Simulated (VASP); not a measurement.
# NiO2 (P6_3/mmc) in VASP: notebook, part 2 of 3

VASP 6.6.1. Earlier steps stand in the parts before.

## 3. Single point, r2SCAN

This run uses another cell than the first one, of 11.40 Å³/atom.

POSCAR

```
NiO2
1.0
    2.7734522552      0.0000000000      0.0000000000
   -1.3867261276      2.4018801092      0.0000000000
    0.0000000000      0.0000000000     10.2700297085
Ni O
2 4
Direct
    0.0000000000      0.0000000000      0.0000000000
    0.0000000000      0.0000000000      0.5000000000
    0.6666666667      0.3333333333      0.0915931262
    0.6666666667      0.3333333333      0.4084068738
    0.3333333333      0.6666666667      0.9084068738
    0.3333333333      0.6666666667      0.5915931262
```

INCAR.step1

```
SYSTEM = NiO2
PREC     = Accurate       ! precision mode
ENCUT    = 520            ! plane-wave cutoff, eV
ISMEAR   = 0              ! smearing method
SIGMA    = 0.02           ! smearing width, eV
LREAL    = .FALSE.        ! projectors in reciprocal space
LASPH    = .TRUE.         ! aspherical terms in the spheres
NELM     = 100            ! most SCF steps
NBANDS   = 31             ! bands
GGA      = PE             ! functional
ALGO     = Normal         ! electronic algorithm
EDIFF    = 1E-4           ! SCF threshold, eV
LWAVE    = .TRUE.         ! write WAVECAR
LCHARG   = .FALSE.        ! write CHGCAR
```

INCAR.step2

```
SYSTEM = NiO2
PREC     = Accurate       ! precision mode
ENCUT    = 520            ! plane-wave cutoff, eV
EDIFF    = 1E-7           ! SCF threshold, eV
ISMEAR   = 0              ! smearing method
SIGMA    = 0.02           ! smearing width, eV
LREAL    = .FALSE.        ! projectors in reciprocal space
LASPH    = .TRUE.         ! aspherical terms in the spheres
NELM     = 100            ! most SCF steps
ALGO     = Normal         ! electronic algorithm
ISIF     = 2              ! what is computed and relaxed
LWAVE    = .FALSE.        ! write WAVECAR
LCHARG   = .TRUE.         ! write CHGCAR
METAGGA  = R2SCAN         ! meta-GGA
LMIXTAU  = .TRUE.       
LELF     = .TRUE.         ! ELF
LVHAR    = .TRUE.       
NBANDS   = 31             ! bands
ISTART   = 1
```

KPOINTS

```
Automatic mesh
0
G
  12 12 4
  0 0 0
```

Potentials or basis: VASP PAW PBE potentials, release 64 (Ni, O).

Run with:

```sh
cat potpaw_PBE.64/Ni/POTCAR potpaw_PBE.64/O/POTCAR > POTCAR
cp INCAR.step1 INCAR
mpirun -np 1 vasp_std > vasp.out
cp INCAR.step2 INCAR
mpirun -np 1 vasp_std > vasp.out
```

OUTCAR:

```text
SYSTEM = NiO2
   PREC = Accurate
   ENCUT = 520
   EDIFF = 1E-7
   ISMEAR = 0
   LREAL = .FALSE.
   LASPH = .TRUE.
   NELM = 100
   ISIF = 2
   METAGGA = R2SCAN
   ISTART = 1

 ion  position               nearest neighbor table
   1  0.000  0.000  0.000-   3 1.86   5 1.86   3 1.86   5 1.86   3 1.86   5 1.86
   2  0.000  0.000  0.500-   4 1.86   6 1.86   4 1.86   6 1.86   4 1.86   6 1.86
   3  0.667  0.333  0.092-   1 1.86   1 1.86   1 1.86
   4  0.667  0.333  0.408-   2 1.86   2 1.86   2 1.86
   5  0.333  0.667  0.908-   1 1.86   1 1.86   1 1.86
   6  0.333  0.667  0.592-   2 1.86   2 1.86   2 1.86

  LATTYP: Found a hexagonal cell.
 ALAT       =     2.7734522552
 C/A-ratio  =     3.7029769268

  Lattice vectors:

 A1 = (   2.7734522552,   0.0000000000,   0.0000000000)
 A2 = (  -1.3867261276,   2.4018801092,   0.0000000000)
 A3 = (   0.0000000000,   0.0000000000,  10.2700297085)

Analysis of symmetry for initial positions (statically):
=====================================================================
 Subroutine PRICEL returns:
 Original cell was already a primitive cell.

 Routine SETGRP: Setting up the symmetry group for a
 hexagonal supercell.

 Subroutine GETGRP returns: Found 24 space group operations
 (whereof 12 operations were pure point group operations)
 out of a pool of 24 trial point group operations.

The static configuration has the point symmetry D_3d.
 The point group associated with its full space group is D_6h.

Analysis of symmetry for dynamics (positions and initial velocities):
=====================================================================
 Subroutine PRICEL returns:
 Original cell was already a primitive cell.

 Routine SETGRP: Setting up the symmetry group for a
 hexagonal supercell.

 Subroutine GETGRP returns: Found 24 space group operations
 (whereof 12 operations were pure point group operations)
 out of a pool of 24 trial point group operations.

The dynamic configuration has the point symmetry D_3d.
 The point group associated with its full space group is D_6h.

 Subroutine INISYM returns: Found 24 space group operations
 (whereof 12 operations are pure point group operations),
 and found     1 'primitive' translations

----------------------------------------------------------------------------------------

                                     Primitive cell

  volume of cell :      68.4138

  direct lattice vectors                    reciprocal lattice vectors
     2.773452255  0.000000000  0.000000000     0.360561462  0.208170257  0.000000000
    -1.386726128  2.401880109  0.000000000     0.000000000  0.416340514  0.000000000
     0.000000000  0.000000000 10.270029708     0.000000000  0.000000000  0.097370702

  length of vectors
     2.773452255  2.773452255 10.270029708     0.416340514  0.416340514  0.097370702

  position of ions in fractional coordinates (direct lattice)
     0.000000000  0.000000000  0.000000000
     0.000000000  0.000000000  0.500000000
     0.666666667  0.333333333  0.091593126
     0.666666667  0.333333333  0.408406874
     0.333333333  0.666666667  0.908406874
     0.333333333  0.666666667  0.591593126

  ion indices of the primitive-cell ions
[... 35 lines left out ...]
            Coordinates               Weight
  0.000000  0.000000  0.000000      1.000000
  0.083333  0.000000  0.000000      6.000000
  0.166667 -0.000000  0.000000      6.000000
  0.250000  0.000000  0.000000      6.000000
  0.333333  0.000000  0.000000      6.000000
  0.416667 -0.000000  0.000000      6.000000
[... 16 lines left out ...]
  0.250000  0.000000  0.250000     12.000000
  0.333333  0.000000  0.250000     12.000000
 [... further k-points ...]
   k-points           NKPTS =     57   k-points in BZ     NKDIM =     57   number of bands    NBANDS=     31
   number of dos      NEDOS =    301   number of ions     NIONS =      6
   total plane-waves  NPLWV =  46080
   dimension x,y,z NGX =    24 NGY =   24 NGZ =   80
   dimension x,y,z NGXF=    48 NGYF=   48 NGZF=  160
   ions per type =               2   4
   NGX,Y,Z   is equivalent  to a cutoff of  14.39, 14.39, 12.95 a.u.
   NGXF,Y,Z  is equivalent  to a cutoff of  28.77, 28.77, 25.90 a.u.
 SYSTEM =  NiO2
   PREC   = accura    normal or accurate (medium, high low for compatibility)
   ISTART =      1    job   : 0-new  1-cont  2-samecut
   ICHARG =      0    charge: 1-file 2-atom 10-const
   ISPIN  =      1    spin polarized calculation?
   LNONCOLLINEAR =      F non collinear calculations
   LSORBIT =      F    spin-orbit coupling
   LASPH  =      T    aspherical Exc in radial PAW
   ENCUT  =  520.0 eV  38.22 Ry    6.18 a.u.   5.16  5.16 19.10*2*pi/ulx,y,z
   NELM   =    100;   NELMIN=  2; NELMDL=  0     # of ELM steps
   EDIFF  = 0.1E-06   stopping-criterion for ELM
   LREAL  =      F    real-space projection
   EDIFFG = 0.1E-05   stopping-criterion for IOM
   NSW    =      0    number of steps for IOM
   IBRION =     -1    ionic relax: 0-MD 1-quasi-New 2-CG
   NFREE  =      0    steps in history (QN), initial steepest desc. (CG)
   ISIF   =      2    stress and relaxation
   ISYM   =      2    0-nonsym 1-usesym 2-fastsym
   POTIM  = 0.5000    time-step for ionic-motion
   TEBEG  =    0.0;   TEEND  =   0.0 temperature during run
   PSTRESS=    0.0 pullay stress
   NELECT =      44.0000    total number of electrons
   NUPDOWN=      -1.0000    fix difference up-down
   EMIN   =  10.00;   EMAX   =-10.00  energy-range for DOS
   EFERMI =   0.00;   METHOD = LEGACY
   ISMEAR =     0;   SIGMA  =   0.02  broadening in eV -4-tet -1-fermi 0-gaus
   EFERMI_NEDOS =   21; number of points for ismear=-14 and -15
   IALGO  =     38    algorithm
   IMIX   =      4    mixing-type and parameters
     AMIX     =   0.40;   BMIX     =  1.00
     AMIX_MAG =   1.60;   BMIX_MAG =  1.00
  volume/ion in A,a.u.               =      11.40        76.95
  Fermi-wavevector in a.u.,A,eV,Ry     =   1.413116  2.670402 27.169431  1.996897
  Thomas-Fermi vector in A             =   2.534795
   LORBIT       =      0    0 simple, 1 ext, 2 COOP (PROOUT), +10 PAW based schemes
   METAGGA = R2SCAN    functional components
   LHFCALC =     F    Hartree Fock is set to
   AEXX    =    0.0000 exact exchange contribution
   IVDW    =     0    specifies the selected vdW correction
   LEPSILON=     F    determine dielectric tensor
   LRPA    =     F    only Hartree local field effects (RPA)
 non-spin polarized calculation
 Gauss-broadening in eV      SIGMA  =   0.02
  energy-cutoff  :      520.00
  volume of cell :       68.41
 maximum number of plane-waves:      1863
 NGX is ok and might be reduce to    24
   NGX = 11   NGY = 11   NGZ = 39

 number of electron      44.0000003 magnetization

 Free energy of the ion-electron system (eV)
  ---------------------------------------------------
  ext. energy  EPLUGINS =         0.00000000
  ---------------------------------------------------
  free energy    TOTEN  =       -52.88418323 eV

  energy without entropy =      -52.88418323  energy(sigma->0) =      -52.88418323

 E-fermi :   1.2560     XC(G=0): -10.7172

 val. band max:        1.0809245349   @ k =   0.0833   0.0833   0.0000
 cond. band min:       2.6460438559   @ k =   0.2500   0.0000   0.0000
 fundamental gap:      1.5651193210
 Fermi energy:         1.2560280067

 k-point     1 :       0.0000    0.0000    0.0000
  band No.  band energies     occupation
      1     -19.3349      2.00000
      2     -19.3033      2.00000
      3     -16.9949      2.00000
      4     -16.9364      2.00000
      5      -4.5484      2.00000
      6      -4.3302      2.00000
[... 805 lines left out ...]
     30      15.7965      0.00000
     31      16.7078      0.00000

 [... further k-points ...]

------------------------ aborting loop because EDIFF is reached ----------------------------------------

  FORCE on cell =-STRESS in cart. coord.  units (eV):
  Direction    XX          YY          ZZ          XY          YZ          ZX
  --------------------------------------------------------------------------------------
  -------------------------------------------------------------------------------------
  Total        0.7074813      0.7074813      0.4071656      0.0000000      0.0000000      0.0000000
  in kB       16.5684470     16.5684470      9.5353791      0.0000000      0.0000000      0.0000000
  external PRESSURE =      14.2240911 kB  Pullay stress =       0.0000000 kB

 VOLUME and BASIS-vectors are now :
 -----------------------------------------------------------------------------
  energy-cutoff  :      520.00
  volume of cell :       68.41
      direct lattice vectors                 reciprocal lattice vectors
     2.773452255  0.000000000  0.000000000     0.360561462  0.208170257  0.000000000
    -1.386726128  2.401880109  0.000000000     0.000000000  0.416340514  0.000000000
     0.000000000  0.000000000 10.270029708     0.000000000  0.000000000  0.097370702

 POSITION                                       TOTAL-FORCE (eV/Angst)
 -----------------------------------------------------------------------------------
      0.00000      0.00000      0.00000         0.000000      0.000000      0.000000
      0.00000      0.00000      5.13501         0.000000      0.000000      0.000000
      1.38673      0.80063      0.94066         0.000000     -0.000000      0.135808
      1.38673      0.80063      4.19435        -0.000000     -0.000000     -0.135808
     -0.00000      1.60125      9.32937         0.000000      0.000000     -0.135808
     -0.00000      1.60125      6.07568        -0.000000      0.000000      0.135808
 -----------------------------------------------------------------------------------
    total drift:                                0.000000     -0.000000      0.000000

  FREE ENERGIE OF THE ION-ELECTRON SYSTEM (eV)
  ---------------------------------------------------
  free  energy   TOTEN  =       -52.8841832325 eV

  energy  without entropy=      -52.8841832325  energy(sigma->0) =      -52.88418323
```

It took 5.3 min on 1 thread of Intel Xeon 6975P-C (Granite Rapids), shared host; peak memory 0.27 GiB.

What came out:

* Free energy: -52.8842 eV
* Pressure: 1.4 GPa
* Largest force: 0.136 eV/Å
* Band gap on the k mesh: 1.57 eV (least direct gap 1.76 eV)

Forces in eV/Å, atoms in the order of the input:
```
Ni   0.000  0.000  0.000
Ni   0.000  0.000  0.000
O    0.000  0.000  0.136
O    0.000  0.000 -0.136
O    0.000  0.000 -0.136
O    0.000  0.000  0.136
```

Caveat: the PAW data sets were made with another functional, which shifts forces and pressure a little; the run has no spin polarisation. A k mesh can miss the band edges.

## 4. Single point, r2SCAN

This run uses another cell than the first one, of 11.40 Å³/atom.

POSCAR is that of step 3.

INCAR.step1

```
  PREC = Accurate
  ENCUT = 520
  ISMEAR = 0
  SIGMA = 0.05
  LREAL = F
  LASPH = T
  NELM = 60
  NBANDS = 31
  GGA = PE
  ALGO = Normal
  EDIFF = 1E-4
  LWAVE = T
  LCHARG = F
```

INCAR.step2

```
  PREC = Accurate
  ENCUT = 520
  EDIFF = 1E-6
  ISMEAR = 0
  SIGMA = 0.05
  LREAL = F
  LASPH = T
  NELM = 60
  ALGO = Normal
  ISIF = 2
  LWAVE = F
  LCHARG = F
  METAGGA = R2SCAN
  LMIXTAU = T
  NBANDS = 31
  ISTART = 1
```

KPOINTS

```
regular mesh
0
Gamma
  12 12 4
```

Run with:

```sh
cat potpaw_PBE.64/Ni/POTCAR potpaw_PBE.64/O/POTCAR > POTCAR
cp INCAR.step1 INCAR
mpirun -np 1 vasp_std > vasp.out
cp INCAR.step2 INCAR
mpirun -np 1 vasp_std > vasp.out
```

Run time: 4.3 min. Hardware: 1 thread of Intel Xeon 6975P-C (Granite Rapids), shared host; peak memory 0.27 GiB.

It converged, with:

```yaml
Free_energy: -52.8842 eV
Pressure: 1.5 GPa
Largest_force: 0.135 eV/Å
Band_gap_on_the_k_mesh: 1.57 eV (least direct gap 1.76 eV)
```

Forces on the atoms (eV/Å):
```
Ni   0.000  0.000  0.000
Ni   0.000  0.000  0.000
O    0.000  0.000  0.135
O    0.000  0.000 -0.135
O    0.000  0.000 -0.135
O    0.000  0.000  0.135
```

Stress tensor (GPa, compression positive):
```
1.69 0.00 0.00
0.00 1.69 0.00
0.00 0.00 0.99
```

Levels at points of the mesh, in eV from the valence-band top:
```csv
k point,band 18,band 19,band 20,band 21,band 22,band 23,band 24,band 25,band 26,band 27
"(0.00, 0.00, 0.00)",-0.75,-0.73,-0.73,-0.35,-0.12,2.82,2.82,2.84,2.84,8.52
"(0.50, 0.00, 0.00)",-1.73,-1.71,-1.42,-1.11,-1.04,2.05,2.23,2.71,2.74,12.99
"(0.00, 0.00, 0.50)",-0.74,-0.74,-0.74,-0.19,-0.19,2.83,2.83,2.83,2.83,9.12
"(0.50, 0.00, 0.50)",-1.74,-1.57,-1.57,-1.06,-1.06,2.14,2.14,2.72,2.72,13.45
```

Caveat: the PAW data sets were made with another functional, which shifts forces and pressure a little; the run has no spin polarisation. A k mesh can miss the band edges.

## 5. Single point, r2SCAN, collinear spin, antiferromagnetic start

This run uses another cell than the first one, of 12.92 Å³/atom.

POSCAR

```
NiO2
1.0
    2.9121517351      0.0000000000      0.0000000000
   -1.4560758676      2.5219973823      0.0000000000
    0.0000000000      0.0000000000     10.5552700000
Ni O
2 4
Direct
    0.0000000000      0.0000000000      0.0000000000
    0.0000000000      0.0000000000      0.5000000000
    0.6666666700      0.3333333300      0.0890790000
    0.6666666700      0.3333333300      0.4109210000
    0.3333333300      0.6666666700      0.9109210000
    0.3333333300      0.6666666700      0.5890790000
```

INCAR.step1

```
ALGO     = Normal         # electronic algorithm
EDIFF    = 1E-4           # SCF threshold, eV
ENCUT    = 520            # plane-wave cutoff, eV
GGA      = PE             # functional
ISMEAR   = 0              # smearing method
ISPIN    = 2              # spin polarisation
LASPH    = T              # aspherical terms in the spheres
LCHARG   = F              # write CHGCAR
LMAXMIX  = 4              # l up to which the mixer works
LREAL    = F              # projectors in reciprocal space
LWAVE    = T              # write WAVECAR
MAGMOM   = 2 2 -1 -1 -1 -1 # initial moments
NBANDS   = 35             # bands
NELM     = 150            # most SCF steps
PREC     = Accurate       # precision mode
SIGMA    = 0.1            # smearing width, eV
```

INCAR.step2

```
ALGO     = Normal         # electronic algorithm
EDIFF    = 1E-6           # SCF threshold, eV
ENCUT    = 520            # plane-wave cutoff, eV
ISIF     = 2              # what is computed and relaxed
ISMEAR   = 0              # smearing method
ISPIN    = 2              # spin polarisation
ISTART   = 1            
LASPH    = T              # aspherical terms in the spheres
LCHARG   = F              # write CHGCAR
LMAXMIX  = 4              # l up to which the mixer works
LMIXTAU  = T            
LORBIT   = 11             # projections on sites
LREAL    = F              # projectors in reciprocal space
LWAVE    = F              # write WAVECAR
MAGMOM   = 2 2 -1 -1 -1 -1 # initial moments
METAGGA  = R2SCAN         # meta-GGA
NBANDS   = 35             # bands
NELM     = 150            # most SCF steps
PREC     = Accurate       # precision mode
SIGMA    = 0.1            # smearing width, eV
```

KPOINTS

```
k-points
0
Gamma
  6 6 2
```

Run with:

```sh
cat potpaw_PBE.64/Ni/POTCAR potpaw_PBE.64/O/POTCAR > POTCAR
cp INCAR.step1 INCAR
mpirun -np 1 vasp_std > vasp.out
cp INCAR.step2 INCAR
mpirun -np 1 vasp_std > vasp.out
```

Run time: 2.4 min. Hardware: 1 thread of Intel Xeon 6975P-C (Granite Rapids), shared host; peak memory 0.27 GiB.

Results (log left out):

- Free energy: -52.4512 eV
- Pressure: -15.3 GPa
- Largest force: 0.880 eV/Å
- Band gap on the k mesh: 1.42 eV (least direct gap 1.57 eV)
- Net moment: 0.00 μB per cell
- Valence electrons inside the program's atomic spheres: Ni 9.25; O 4.90

Forces in eV/Å, atoms in the order of the input:
```
Ni   0.000  0.000  0.000
Ni   0.000  0.000  0.000
O    0.000  0.000 -0.880
O    0.000  0.000  0.880
O    0.000  0.000  0.880
O    0.000  0.000 -0.880
```

Stress tensor (GPa, compression positive):
```
-19.32   0.00   0.00
  0.00 -19.32   0.00
  0.00   0.00  -7.25
```

Levels at points of the mesh, in eV from the valence-band top:
Spin up:
```
           k point  band 20  band 21  band 22  band 23  band 24  band 25
(0.00, 0.00, 0.00)    -0.48    -0.23    -0.07     2.50     2.50     2.52
(0.50, 0.00, 0.00)    -1.06    -0.97    -0.91     1.71     1.87     2.43
(0.00, 0.00, 0.50)    -0.65    -0.12    -0.12     2.51     2.51     2.51
(0.50, 0.00, 0.50)    -1.19    -0.93    -0.93     1.79     1.79     2.44
```
Spin down:
```tsv
k point	band 18	band 19	band 20	band 21	band 22	band 23	band 24	band 25	band 26	band 27
(0.00, 0.00, 0.00)	-0.65	-0.65	-0.48	-0.23	-0.07	2.50	2.50	2.52	2.52	7.81
(0.50, 0.00, 0.00)	-1.52	-1.30	-1.06	-0.97	-0.91	1.71	1.87	2.43	2.45	12.47
(0.00, 0.00, 0.50)	-0.65	-0.65	-0.65	-0.12	-0.12	2.51	2.51	2.51	2.51	8.36
(0.50, 0.00, 0.50)	-1.52	-1.19	-1.19	-0.93	-0.93	1.79	1.79	2.44	2.44	12.87
```

Caveat: the stress differs along the axes, from -19 to -7 GPa; the moments typed at the start vanished in this run; the PAW data sets were made with another functional, which shifts forces and pressure a little.

[end of part 2 of 3]
